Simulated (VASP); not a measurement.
# Ho2O (P4_2/nmc) in VASP: a series of runs

Runs on Ho2O. Level: PBE. Tasks: single point.

Everything below comes from runs of VASP 6.6.1. Logs are shortened: lines on timing, memory, paths and dates and some standing lists are left out, and cuts for length are marked.

## 1. The cell of the first run

The structure is tetragonal, space group P4_2/nmc (No. 137). Conventional cell: a = 3.820 Å, b = 3.820 Å, c = 10.837 Å, α = 90.00°, β = 90.00°, γ = 90.00°. Ho (site symmetry 2mm) has 2 O at 2.24 Å within 3.0 Å. Within 3.0 Å of O (site symmetry -4m2) lie 4 Ho at 2.24 Å.

## 2. Single point, PBE (26.36 Å³/atom)

Input file INCAR:

```
SYSTEM = Ho2O
PREC = Accurate
ENCUT = 600
EDIFF = 1E-6
ISMEAR = 0
SIGMA = 0.1
LREAL = .False.
LASPH = .True.
NELM = 200
ALGO = Normal
ISIF = 2
LWAVE = .False.
LCHARG = .False.
GGA = PE
NBANDS = 33
GGA_COMPAT = .False.
LMAXMIX = 6
```

Input file KPOINTS:

```
regular mesh
0
Gamma
  8 8 4
  0 0 0
```

Input file POSCAR:

```
Ho2O
1.0
    3.8200232234      0.0000000000      0.0000000000
    0.0000000000      3.8200232234      0.0000000000
    0.0000000000      0.0000000000     10.8365552917
Ho O
4 2
Direct
    0.5000000000      0.0000000000      0.1079519320
    0.5000000000      0.0000000000      0.6079519320
    0.0000000000      0.5000000000      0.3920480680
    0.0000000000      0.5000000000      0.8920480680
    0.0000000000      0.0000000000      0.5000000000
    0.5000000000      0.5000000000      0.0000000000
```

Potentials or basis: VASP PAW PBE potentials, release 64 (Ho_3, O), 4f in core.

Command:

```sh
cat potpaw_PBE.64/Ho_3/POTCAR potpaw_PBE.64/O/POTCAR > POTCAR
mpirun -np 1 vasp_std > vasp.out
```

OUTCAR:

```text
SYSTEM = Ho2O
   PREC = Accurate
   ENCUT = 600
   EDIFF = 1E-6
   ISMEAR = 0
   LREAL = .False.
   LASPH = .True.
   NELM = 200
   ISIF = 2
   GGA = PE

 ion  position               nearest neighbor table
   1  0.500  0.000  0.108-   6 2.24   6 2.24   4 3.57   4 3.57   4 3.57   4 3.57
   2  0.500  0.000  0.608-   5 2.24   5 2.24   3 3.57   3 3.57   3 3.57   3 3.57
   3  0.000  0.500  0.392-   5 2.24   5 2.24   2 3.57   2 3.57   2 3.57   2 3.57
   4  0.000  0.500  0.892-   6 2.24   6 2.24   1 3.57   1 3.57   1 3.57   1 3.57
   5  0.000  0.000  0.500-   2 2.24   3 2.24   3 2.24   2 2.24
   6  0.500  0.500  0.000-   1 2.24   4 2.24   1 2.24   4 2.24

  LATTYP: Found a simple tetragonal cell.
 ALAT       =     3.8200232234
 C/A-ratio  =     2.8367773330

  Lattice vectors:

 A1 = (   3.8200232234,   0.0000000000,   0.0000000000)
 A2 = (   0.0000000000,   3.8200232234,   0.0000000000)
 A3 = (   0.0000000000,   0.0000000000,  10.8365552917)

Analysis of symmetry for initial positions (statically):
=====================================================================
 Subroutine PRICEL returns:
 Original cell was already a primitive cell.

 Routine SETGRP: Setting up the symmetry group for a
 simple tetragonal supercell.

 Subroutine GETGRP returns: Found 16 space group operations
 (whereof  8 operations were pure point group operations)
 out of a pool of 16 trial point group operations.

The static configuration has the point symmetry D_2d.
 The point group associated with its full space group is D_4h.

Analysis of symmetry for dynamics (positions and initial velocities):
=====================================================================
 Subroutine PRICEL returns:
 Original cell was already a primitive cell.

 Routine SETGRP: Setting up the symmetry group for a
 simple tetragonal supercell.

 Subroutine GETGRP returns: Found 16 space group operations
 (whereof  8 operations were pure point group operations)
 out of a pool of 16 trial point group operations.

The dynamic configuration has the point symmetry D_2d.
 The point group associated with its full space group is D_4h.

 Subroutine INISYM returns: Found 16 space group operations
 (whereof  8 operations are pure point group operations),
 and found     1 'primitive' translations

----------------------------------------------------------------------------------------

                                     Primitive cell

  volume of cell :     158.1333

  direct lattice vectors                    reciprocal lattice vectors
     3.820023223  0.000000000  0.000000000     0.261778513  0.000000000  0.000000000
     0.000000000  3.820023223  0.000000000     0.000000000  0.261778513  0.000000000
     0.000000000  0.000000000 10.836555292     0.000000000  0.000000000  0.092280247

  length of vectors
     3.820023223  3.820023223 10.836555292     0.261778513  0.261778513  0.092280247

  position of ions in fractional coordinates (direct lattice)
     0.500000000  0.000000000  0.107951932
     0.500000000  0.000000000  0.607951932
     0.000000000  0.500000000  0.392048068
     0.000000000  0.500000000  0.892048068
     0.000000000  0.000000000  0.500000000
     0.500000000  0.500000000  0.000000000

  ion indices of the primitive-cell ions
   primitive index   ion index
                 1           1
                 2           2
                 3           3
                 4           4
                 5           5
                 6           6

----------------------------------------------------------------------------------------

 KPOINTS: regular mesh

Automatic generation of k-mesh.
 Grid dimensions read from file:
 generate k-points for:    8    8    4

 Generating k-lattice:

  Cartesian coordinates                     Fractional coordinates (reciprocal lattice)
     0.032722314  0.000000000  0.000000000     0.125000000  0.000000000  0.000000000
     0.000000000  0.032722314  0.000000000     0.000000000  0.125000000  0.000000000
     0.000000000  0.000000000  0.023070062     0.000000000  0.000000000  0.250000000

  Length of vectors
     0.032722314  0.032722314  0.023070062

  Shift w.r.t. Gamma in fractional coordinates (k-lattice)
     0.000000000  0.000000000  0.000000000

 Subroutine IBZKPT returns following result:
 ===========================================

 Found     45 irreducible k-points:

 Following reciprocal coordinates:
            Coordinates               Weight
  0.000000  0.000000  0.000000      1.000000
  0.125000  0.000000  0.000000      4.000000
  0.250000  0.000000  0.000000      4.000000
  0.375000  0.000000  0.000000      4.000000
  0.500000  0.000000  0.000000      2.000000
  0.125000  0.125000  0.000000      4.000000
[... 16 lines left out ...]
  0.375000  0.125000  0.250000     16.000000
  0.500000  0.125000  0.250000      8.000000
 [... further k-points ...]
   k-points           NKPTS =     45   k-points in BZ     NKDIM =     45   number of bands    NBANDS=     33
   number of dos      NEDOS =    301   number of ions     NIONS =      6
   total plane-waves  NPLWV =  92160
   dimension x,y,z NGX =    32 NGY =   32 NGZ =   90
   dimension x,y,z NGXF=    64 NGYF=   64 NGZF=  180
   ions per type =               4   2
   NGX,Y,Z   is equivalent  to a cutoff of  13.93, 13.93, 13.81 a.u.
   NGXF,Y,Z  is equivalent  to a cutoff of  27.85, 27.85, 27.61 a.u.
 SYSTEM =  Ho2O
   PREC   = accura    normal or accurate (medium, high low for compatibility)
   ISTART =      0    job   : 0-new  1-cont  2-samecut
   ICHARG =      2    charge: 1-file 2-atom 10-const
   ISPIN  =      1    spin polarized calculation?
   LNONCOLLINEAR =      F non collinear calculations
   LSORBIT =      F    spin-orbit coupling
   LASPH  =      T    aspherical Exc in radial PAW
   ENCUT  =  600.0 eV  44.10 Ry    6.64 a.u.   7.63  7.63 21.64*2*pi/ulx,y,z
   NELM   =    200;   NELMIN=  2; NELMDL= -5     # of ELM steps
   EDIFF  = 0.1E-05   stopping-criterion for ELM
   LREAL  =      F    real-space projection
   EDIFFG = 0.1E-04   stopping-criterion for IOM
   NSW    =      0    number of steps for IOM
   IBRION =     -1    ionic relax: 0-MD 1-quasi-New 2-CG
   NFREE  =      0    steps in history (QN), initial steepest desc. (CG)
   ISIF   =      2    stress and relaxation
   ISYM   =      2    0-nonsym 1-usesym 2-fastsym
   POTIM  = 0.5000    time-step for ionic-motion
   TEBEG  =    0.0;   TEEND  =   0.0 temperature during run
   PSTRESS=    0.0 pullay stress
   NELECT =      48.0000    total number of electrons
   NUPDOWN=      -1.0000    fix difference up-down
   EMIN   =  10.00;   EMAX   =-10.00  energy-range for DOS
   EFERMI =   0.00;   METHOD = LEGACY
   ISMEAR =     0;   SIGMA  =   0.10  broadening in eV -4-tet -1-fermi 0-gaus
   EFERMI_NEDOS =   21; number of points for ismear=-14 and -15
   IALGO  =     38    algorithm
   IMIX   =      4    mixing-type and parameters
     AMIX     =   0.40;   BMIX     =  1.00
     AMIX_MAG =   1.60;   BMIX_MAG =  1.00
  volume/ion in A,a.u.               =      26.36       177.86
  Fermi-wavevector in a.u.,A,eV,Ry     =   1.100223  2.079120 16.469733  1.210491
  Thomas-Fermi vector in A             =   2.236631
   LORBIT       =      0    0 simple, 1 ext, 2 COOP (PROOUT), +10 PAW based schemes
   GGA     = PE    functional components
   LHFCALC =     F    Hartree Fock is set to
   AEXX    =    0.0000 exact exchange contribution
   IVDW    =     0    specifies the selected vdW correction
   LEPSILON=     F    determine dielectric tensor
   LRPA    =     F    only Hartree local field effects (RPA)
 non-spin polarized calculation
 Gauss-broadening in eV      SIGMA  =   0.10
  energy-cutoff  :      600.00
  volume of cell :      158.13
 maximum number of plane-waves:      5323
 NGX is ok and might be reduce to    32
   NGX = 15   NGY = 15   NGZ = 43

 number of electron      48.0000009 magnetization

 Free energy of the ion-electron system (eV)
  ---------------------------------------------------
  ext. energy  EPLUGINS =         0.00000000
  ---------------------------------------------------
  free energy    TOTEN  =       -39.33701812 eV

  energy without entropy =      -39.32134145  energy(sigma->0) =      -39.32917978

 E-fermi :   2.7737     XC(G=0):  -9.3329

 val. band max:        2.7681030891   @ k =   0.5000   0.5000   0.0000
 cond. band min:       2.7832700793   @ k =   0.2500   0.2500   0.0000
 fundamental gap:      0.0151669902
 Fermi energy:         2.7736741269

 k-point     1 :       0.0000    0.0000    0.0000
  band No.  band energies     occupation
      1     -22.1236      2.00000
      2     -22.0663      2.00000
      3     -21.7381      2.00000
      4     -21.7381      2.00000
      5     -21.7187      2.00000
      6     -21.7187      2.00000
[... 25 lines left out ...]
     32       6.2698      0.00000
     33       6.3671      0.00000

 k-point     2 :       0.1250    0.0000    0.0000
  band No.  band energies     occupation
      1     -22.1378      2.00000
      2     -22.1035      2.00000
      3     -21.7705      2.00000
      4     -21.7584      2.00000
      5     -21.7313      2.00000
      6     -21.7133      2.00000
[... 25 lines left out ...]
     32       6.2615      0.00000
     33       6.4451      0.00000

 k-point     3 :       0.2500    0.0000    0.0000
  band No.  band energies     occupation
      1     -22.2053      2.00000
      2     -22.2031      2.00000
      3     -21.8289      2.00000
      4     -21.7914      2.00000
      5     -21.7137      2.00000
      6     -21.6999      2.00000
[... 25 lines left out ...]
     32       6.1459      0.00000
     33       6.2391      0.00000

 k-point     4 :       0.3750    0.0000    0.0000
  band No.  band energies     occupation
      1     -22.3124      2.00000
      2     -22.3028      2.00000
      3     -21.8404      2.00000
      4     -21.8188      2.00000
      5     -21.6937      2.00000
      6     -21.6861      2.00000
[... 25 lines left out ...]
     32       5.9100      0.00000
     33       6.0313      0.00000

 k-point     5 :       0.5000    0.0000    0.0000
  band No.  band energies     occupation
      1     -22.3530      2.00000
      2     -22.3530      2.00000
      3     -21.8355      2.00000
      4     -21.8355      2.00000
      5     -21.6823      2.00000
      6     -21.6823      2.00000
[... 604 lines left out ...]
 k-point    22 :       0.2500    0.1250    0.2500
  band No.  band energies     occupation
      1     -22.2321      2.00000
      2     -22.2166      2.00000
      3     -21.8227      2.00000
      4     -21.7825      2.00000
      5     -21.7447      2.00000
      6     -21.7376      2.00000
[... 25 lines left out ...]
     32       5.7629      0.00000
     33       6.0490      0.00000

 k-point    23 :       0.3750    0.1250    0.2500
  band No.  band energies     occupation
      1     -22.3312      2.00000
      2     -22.3171      2.00000
      3     -21.8359      2.00000
      4     -21.8080      2.00000
      5     -21.7231      2.00000
      6     -21.7219      2.00000
[... 25 lines left out ...]
     32       5.4498      0.00000
     33       6.1391      0.00000

 k-point    24 :       0.5000    0.1250    0.2500
  band No.  band energies     occupation
      1     -22.3683      2.00000
      2     -22.3683      2.00000
      3     -21.8284      2.00000
      4     -21.8284      2.00000
      5     -21.7131      2.00000
      6     -21.7131      2.00000
[... 25 lines left out ...]
     32       5.2579      0.00000
     33       6.3897      0.00000

 [... further k-points ...]

------------------------ aborting loop because EDIFF is reached ----------------------------------------

  FORCE on cell =-STRESS in cart. coord.  units (eV):
  Direction    XX          YY          ZZ          XY          YZ          ZX
  --------------------------------------------------------------------------------------
  -------------------------------------------------------------------------------------
  Total       -3.4848592     -3.4848592     -3.6896831      0.0000000      0.0000000      0.0000000
  in kB      -35.3079545    -35.3079545    -37.3831930      0.0000000      0.0000000      0.0000000
  external PRESSURE =     -35.9997006 kB  Pullay stress =       0.0000000 kB

 VOLUME and BASIS-vectors are now :
 -----------------------------------------------------------------------------
  energy-cutoff  :      600.00
  volume of cell :      158.13
      direct lattice vectors                 reciprocal lattice vectors
     3.820023223  0.000000000  0.000000000     0.261778513  0.000000000  0.000000000
     0.000000000  3.820023223  0.000000000     0.000000000  0.261778513  0.000000000
     0.000000000  0.000000000 10.836555292     0.000000000  0.000000000  0.092280247

 POSITION                                       TOTAL-FORCE (eV/Angst)
 -----------------------------------------------------------------------------------
      1.91001      0.00000      1.16983        -0.000000     -0.000000      0.114767
      1.91001      0.00000      6.58810        -0.000000     -0.000000      0.114767
      0.00000      1.91001      4.24845         0.000000      0.000000     -0.114767
      0.00000      1.91001      9.66673         0.000000     -0.000000     -0.114767
      0.00000      0.00000      5.41828        -0.000000     -0.000000     -0.000000
      1.91001      1.91001      0.00000        -0.000000      0.000000     -0.000000
 -----------------------------------------------------------------------------------
    total drift:                                0.000000     -0.000000     -0.000000

  FREE ENERGIE OF THE ION-ELECTRON SYSTEM (eV)
  ---------------------------------------------------
  free  energy   TOTEN  =       -39.3370181153 eV

  energy  without entropy=      -39.3213414543  energy(sigma->0) =      -39.32917978
```

It took 2.6 min on 1 thread of AMD EPYC 9R45 (Zen 5), shared host; peak memory 0.4 GiB.

Results:

```
Free energy            : -39.3370 eV
Pressure               : -3.6 GPa
Largest force          : 0.115 eV/Å
Band gap on the k mesh : zero (bands 24 and 25 overlap by 0.24 eV)
```

Forces on the atoms (eV/Å):
```
Ho   0.000  0.000  0.115
Ho   0.000  0.000  0.115
Ho   0.000  0.000 -0.115
Ho   0.000  0.000 -0.115
O    0.000  0.000  0.000
O    0.000  0.000  0.000
```

Stress tensor (GPa, compression positive):
```
-3.53  0.00  0.00
 0.00 -3.53  0.00
 0.00  0.00 -3.74
```

Levels at points of the mesh, in eV from the Fermi level:
| k point | band 22 | band 23 | band 24 | band 25 | band 26 | band 27 |
| --- | --- | --- | --- | --- | --- | --- |
| (0.00, 0.00, 0.00) | -2.30 | -2.07 | -0.58 | 0.54 | 1.01 | 1.67 |
| (0.50, 0.00, 0.00) | -1.47 | -0.78 | -0.78 | 0.35 | 0.35 | 1.56 |
| (0.50, 0.50, 0.00) | -0.47 | -0.01 | -0.01 | 0.41 | 0.41 | 0.41 |
| (0.00, 0.00, 0.50) | -3.35 | -1.01 | -1.01 | 0.62 | 0.62 | 2.52 |
| (0.50, 0.00, 0.50) | -1.50 | -0.66 | -0.66 | 0.22 | 0.22 | 1.54 |
| (0.50, 0.50, 0.50) | -0.46 | 0.16 | 0.16 | 0.16 | 0.16 | 0.40 |

Caveat: the cell stands under tension; spin-orbit coupling is left out, which moves the levels of the heavy elements; the 4f electrons are frozen in the core, so they carry no moment and show no levels; the run has no spin polarisation.

[end of part 1 of 2]
